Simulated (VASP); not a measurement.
# CoSi12N16 (a cell with a defect) in VASP: notebook, part 2 of 2

VASP 6.6.1. Earlier steps stand in the parts before.

## 4. Single point, PBE, collinear spin, ferromagnetic start

INCAR

```
SYSTEM = CoSi12N16
PREC     = Accurate       ! precision mode
ENCUT    = 520            ! plane-wave cutoff, eV
EDIFF    = 1E-6           ! SCF threshold, eV
ISMEAR   = -1             ! smearing method
SIGMA    = 0.01           ! smearing width, eV
LREAL    = .False.        ! projectors in reciprocal space
LASPH    = .True.         ! aspherical terms in the spheres
NELM     = 200            ! most SCF steps
ALGO     = Normal         ! electronic algorithm
ISIF     = 2              ! what is computed and relaxed
LWAVE    = .False.        ! write WAVECAR
LCHARG   = .False.        ! write CHGCAR
ISPIN    = 2              ! spin polarisation
MAGMOM   = 0 0 0 0 0 0 0 0 0 0 -0.01 0 0 0 0 0 0.01 0 0 0 0 0 0 0 0.01 0 0 0 1.19 ! initial moments
LORBIT   = 11             ! projections on sites
NUPDOWN  = 1.0            ! fixed moment
LMAXMIX  = 4              ! l up to which the mixer works
GGA      = PE             ! functional
NBANDS   = 92             ! bands
GGA_COMPAT= .False.
```

KPOINTS

```
Automatic mesh
0
Gamma
  1 1 1
  0 0 0
```

POSCAR

```
CoSi12N16
1.0
    7.6633883300      0.0000000000      0.0000000000
   -3.8316941700      6.6366889800      0.0000000000
    0.0000000000      0.0000000000      5.8522780000
Si N Co
12 16 1
Direct
    0.2316374693      0.8245527275      0.3781035351
    0.4090352124      0.2300725565      0.1303601777
    0.8234446486      0.5993304812      0.1308239287
    0.1815046535      0.4098115805      0.3784123037
    0.5915735949      0.7700027853      0.3796822366
    0.7789782728      0.1800088875      0.1305746241
    0.2353333362      0.8269192690      0.8779171119
    0.4058379361      0.2266782434      0.6271588602
    0.8250700960      0.5971096449      0.6237027701
    0.1797304689      0.4080491052      0.8781019972
    0.6007181509      0.7682579394      0.8842259373
    0.7786646168      0.1793121545      0.6256719178
    0.3339346795      0.6685630460      0.3800461974
    0.6715106002      0.3351740614      0.1256722596
    0.9682581875      0.6754352982      0.3766700762
    0.3059315813      0.9672860999      0.1291914020
    0.6478535390      0.6808706892      0.1377709671
    0.3274632289      0.2913713458      0.3794898328
    0.0400943060      0.3404272834      0.1292452272
    0.7103777579      0.0351916446      0.3774521648
    0.3383618473      0.6693872522      0.8791533827
    0.6696971392      0.3346768256      0.6294813746
    0.9673817076      0.6908199275      0.8775476831
    0.3075139937      0.9659792736      0.6268459906
    0.6647718371      0.6989635968      0.6264678472
    0.3215132082      0.2842313397      0.8786569948
    0.0391689481      0.3440926653      0.6270291671
    0.7283061350      0.0397092588      0.8784546804
   -0.0488324637     -0.0430781073     -0.1450308752
```

Potentials or basis: VASP PAW PBE potentials, release 64 (Si, N, Co).

The run is started by

```bash
> cat potpaw_PBE.64/Si/POTCAR potpaw_PBE.64/N/POTCAR potpaw_PBE.64/Co/POTCAR > POTCAR
> mpirun -np 1 vasp_gam > vasp.out
```

OUTCAR:

```text
SYSTEM = CoSi12N16
   PREC = Accurate
   ENCUT = 520
   EDIFF = 1E-6
   ISMEAR = -1
   LREAL = .False.
   LASPH = .True.
   NELM = 200
   ISIF = 2
   ISPIN = 2
   LORBIT = 11
   NUPDOWN = 1.0
   GGA = PE

 ion  position               nearest neighbor table
   1  0.232  0.825  0.378-  13 1.73  24 1.73  16 1.74  15 1.75   7 2.93   7 2.93   5 2.99   4 3.00
                             8 3.05   9 3.06   2 3.06   3 3.08
   2  0.409  0.230  0.130-  18 1.74  26 1.75  14 1.75  16 1.76   8 2.91   8 2.94   3 3.02   6 3.05
                             1 3.06   7 3.06   4 3.07  10 3.09
   3  0.823  0.599  0.131-  15 1.73  17 1.74  14 1.76  23 1.77   9 2.88  29 2.90   9 2.97  11 2.98
                             2 3.02   5 3.05   6 3.06   1 3.08   7 3.11
   4  0.182  0.410  0.378-  13 1.73  19 1.73  27 1.74  18 1.76  10 2.92  10 2.93   5 2.97   1 3.00
                             6 3.05  12 3.05   2 3.07   8 3.08
   5  0.592  0.770  0.380-  17 1.72  13 1.72  25 1.73  20 1.76  11 2.90  11 2.95   4 2.97   1 2.99
[... 490 lines left out ...]
      3.62253      6.35079      5.00352        -0.020213     -0.055713     -0.364388
 -----------------------------------------------------------------------------------
    total drift:                                0.001009      0.000793      0.000758

  FREE ENERGIE OF THE ION-ELECTRON SYSTEM (eV)
  ---------------------------------------------------
  free  energy   TOTEN  =      -227.6933202681 eV

  energy  without entropy=     -227.6933202681  energy(sigma->0) =     -227.69332027

 total charge

# of ion       s       p       d       tot
------------------------------------------
    1        0.664   0.969   0.000   1.634
    2        0.662   0.949   0.000   1.612
    3        0.663   0.952   0.000   1.615
    4        0.663   0.970   0.000   1.633
    5        0.669   0.979   0.000   1.649
    6        0.665   0.957   0.000   1.622
[... 21 lines left out ...]
   28        1.205   2.708   0.000   3.913
   29        0.318   0.267   7.576   8.162
--------------------------------------------------
tot         27.614  55.511   7.576  90.701

 magnetization (x)

# of ion       s       p       d       tot
------------------------------------------
    1       -0.001  -0.001   0.000  -0.001
    2       -0.000  -0.001   0.000  -0.002
    3       -0.001  -0.002   0.000  -0.003
    4       -0.000  -0.001   0.000  -0.001
    5       -0.001  -0.001   0.000  -0.002
    6       -0.001  -0.001   0.000  -0.002
[... 21 lines left out ...]
   28       -0.002  -0.000   0.000  -0.002
   29        0.004   0.002   1.071   1.076
--------------------------------------------------
tot         -0.014   0.022   1.071   1.078
```

OSZICAR:

```text
N       E                     dE             d eps       ncg     rms          rms(c)
DAV:   1     0.141859556812E+04    0.14186E+04   -0.72384E+04   368   0.150E+03
DAV:   2    -0.712632261102E+02   -0.14899E+04   -0.13937E+04   548   0.380E+02
[... 15 lines left out ...]
DAV:  18    -0.227693333150E+03    0.77362E-04   -0.17292E-04   504   0.677E-02    0.895E-02
DAV:  19    -0.227693316814E+03    0.16337E-04   -0.44066E-04   496   0.650E-02    0.485E-02
DAV:  20    -0.227693323119E+03   -0.63051E-05   -0.83981E-05   480   0.309E-02    0.302E-02
DAV:  21    -0.227693318666E+03    0.44532E-05   -0.28459E-05   400   0.187E-02    0.115E-02
DAV:  22    -0.227693319803E+03   -0.11376E-05   -0.68914E-06   376   0.894E-03    0.451E-03
DAV:  23    -0.227693320268E+03   -0.46481E-06   -0.10754E-06   280   0.435E-03
   1 F= -.22769332E+03 E0= -.22769332E+03  d E =-.192845E-11  mag=     1.0000
```

Wall time 3 min (1 thread of Intel Xeon 8481C, shared host); peak memory 0.55 GiB.

Results:

```yaml
Free_energy: -227.6933 eV
Pressure: 2.3 GPa
Largest_force: 0.369 eV/Å
Net_moment: 1.00 μB per cell
Site_moments: Si -0.00, -0.01 (each value once); N +0.00, -0.00, +0.01, +0.03 (each value once); Co +1.08 μB
Valence_electrons_inside_the_program's_atomic_spheres: Si 1.63, 1.61, 1.65, 1.62 (each value once); N 3.98, 3.93, 3.95, 3.94, 3.96, 3.91, 3.92 (each value once); Co 8.16
```

Forces in eV/Å, atoms in the order of the input:
```
Si   0.009 -0.005  0.004
Si   0.005  0.017  0.010
Si  -0.017  0.026 -0.014
Si  -0.004  0.000  0.003
Si   0.008  0.019  0.032
Si  -0.004  0.013 -0.004
Si   0.002 -0.006 -0.003
Si  -0.030 -0.053  0.018
Si   0.042 -0.018 -0.008
Si  -0.005  0.000  0.007
Si  -0.037  0.006  0.103
Si  -0.004 -0.004  0.011
N    0.022 -0.002  0.034
N    0.003  0.009  0.002
N    0.004 -0.002 -0.027
N   -0.027  0.003  0.003
N   -0.052 -0.114  0.067
N    0.006  0.017  0.023
N    0.033 -0.038  0.006
N   -0.001  0.009 -0.002
N    0.014 -0.005  0.020
N   -0.030 -0.004 -0.012
N    0.036 -0.040 -0.004
N    0.025 -0.020 -0.001
N    0.119  0.235  0.079
N   -0.023 -0.035  0.012
N   -0.032  0.031  0.000
N   -0.044  0.016  0.006
Co  -0.020 -0.056 -0.364
```

Caveat: the k points lie up to 1.07 Å⁻¹ apart, too coarse for converged energies, forces and pressures; the total moment is fixed, so each spin has its own Fermi level and the state may be an excited one.

## 5. Single point, PBE, collinear spin, ferromagnetic start

INCAR

```
PREC = Accurate
ENCUT = 520
EDIFF = 1E-6
ISMEAR = -1
SIGMA = 0.01
LREAL = False
LASPH = True
NELM = 200
ALGO = Normal
ISIF = 2
LWAVE = False
LCHARG = True
ISPIN = 2
MAGMOM = 0 0 0 0 0 0 0 0 0 0 -0.01 0 0 0 0 0 0.01 0 0 0 0 0 0 0 0.01 0 0 0 1.19
LORBIT = 11
NUPDOWN = 1.0
LMAXMIX = 4
GGA = PE
LELF = True
LVHAR = True
NBANDS = 92
GGA_COMPAT = False
```

KPOINTS

```
regular mesh
0
Gamma
  1 1 1
```

POSCAR

```
CoSi12N16
1.0
    7.6633883300      0.0000000000      0.0000000000
   -3.8316941700      6.6366889800      0.0000000000
    0.0000000000      0.0000000000      5.8522780000
Si N Co
12 16 1
Direct
    0.2315650324      0.8246625714      0.3788791305
    0.4056795051      0.2267043106      0.1297766442
    0.8249917232      0.5971961338      0.1332624663
    0.1814256615      0.4099336293      0.3785590842
    0.5914967686      0.7701182043      0.3770854700
    0.7785362651      0.1794093416      0.1312239439
    0.2352785491      0.8270247433      0.8790224935
    0.4090122738      0.2302560817      0.6265845539
    0.8233418422      0.5994798027      0.6261167019
    0.1796438583      0.4081577437      0.8788215461
    0.6006271509      0.7683721529      0.8725663750
    0.7789227983      0.1801693591      0.6263229464
    0.3338693360      0.6686638493      0.3768368488
    0.6695406657      0.3347574380      0.1274977026
    0.9681539571      0.6755614153      0.3803418088
    0.3074789976      0.9660616942      0.1301136070
    0.6650502920      0.6994737909      0.1303280535
    0.3273595060      0.2914582868      0.3774472094
    0.0390297550      0.3442968334      0.1299194946
    0.7103098226      0.0353141455      0.3794192620
    0.3382873035      0.6694860967      0.8777894693
    0.6714707836      0.3353452311      0.6312145459
    0.9673091366      0.6908927048      0.8793683417
    0.3058515462      0.9674373802      0.6277663160
    0.6473866680      0.6805700875      0.6189960559
    0.3214038875      0.2843136096      0.8782880786
    0.0400565496      0.3404694731      0.6276873723
    0.7282016490      0.0398364306      0.8784341755
   -0.0490530283     -0.0429977962     -0.0984898530
```

The run is started by

```bash
> cat potpaw_PBE.64/Si/POTCAR potpaw_PBE.64/N/POTCAR potpaw_PBE.64/Co/POTCAR > POTCAR
> mpirun -np 1 vasp_gam > vasp.out
```

Wall time 1.9 min (1 thread of Intel Xeon 8481C, shared host); peak memory 0.54 GiB.

The run converged. Its results:

| Quantity | Value |
| --- | --- |
| Free energy | -227.6940 eV |
| Pressure | 2.3 GPa |
| Largest force | 0.375 eV/Å |
| Net moment | 1.00 μB per cell |
| Site moments | Si -0.00, -0.01 (each value once); N +0.00, -0.00, +0.03, +0.01 (each value once); Co +1.08 μB |
| Valence electrons inside the program's atomic spheres | Si 1.63, 1.62, 1.61, 1.65 (each value once); N 3.98, 3.93, 3.95, 3.94, 3.91, 3.96, 3.92 (each value once); Co 8.16 |

Forces in eV/Å, atoms in the order of the input:
```
Si   0.008 -0.006 -0.007
Si  -0.031 -0.047 -0.016
Si   0.043 -0.016  0.004
Si  -0.003 -0.004 -0.016
Si   0.011  0.022 -0.020
Si  -0.002  0.003 -0.010
Si  -0.001 -0.006  0.004
Si   0.002  0.015 -0.011
Si  -0.020  0.026  0.018
Si  -0.005 -0.003  0.003
Si  -0.032  0.004 -0.109
Si  -0.005  0.007  0.002
N    0.016  0.001 -0.035
N   -0.029  0.001  0.009
N    0.011  0.002  0.016
N    0.022 -0.023 -0.001
N    0.117  0.221 -0.077
N    0.004  0.016 -0.029
N   -0.026  0.030 -0.003
N   -0.002  0.008  0.012
N    0.013 -0.004 -0.021
N    0.008  0.003  0.001
N    0.036 -0.037  0.006
N   -0.025  0.000 -0.002
N   -0.052 -0.101 -0.059
N   -0.022 -0.033 -0.009
N    0.026 -0.037 -0.006
N   -0.046  0.018 -0.015
Co  -0.016 -0.058  0.370
```

Stress tensor (GPa, compression positive):
```
-4.32 -0.04  0.50
-0.04 -4.84  0.51
 0.50  0.51 15.92
```

Caveat: the k points lie up to 1.07 Å⁻¹ apart, too coarse for converged energies, forces and pressures; the total moment is fixed, so each spin has its own Fermi level and the state may be an excited one.

## 6. Overview

```tsv
cell	pressure (GPa)	moment (μB)	largest force (eV/Å)
as given, atomic positions A	2.3	1.00	0.04
as given, atomic positions B	2.3	1.00	0.04
as given, atomic positions C	2.3	1.00	0.37
as given, atomic positions D	2.3	1.00	0.37
```

Alike in all rows: task single point; level PBE; potentials or basis VASP PAW PBE potentials, release 64 (Si, N, Co); spin collinear, ferromagnetic start; fixed moment (μB) 1.0; k mesh 1 × 1 × 1; cutoff (eV) 520; smearing fermi-dirac 0.01 eV.

Caveats: all runs use coarse meshes; the total moment is fixed, so each spin has its own Fermi level and the state may be an excited one.

Absolute energies hang on the potentials; compare differences alone.
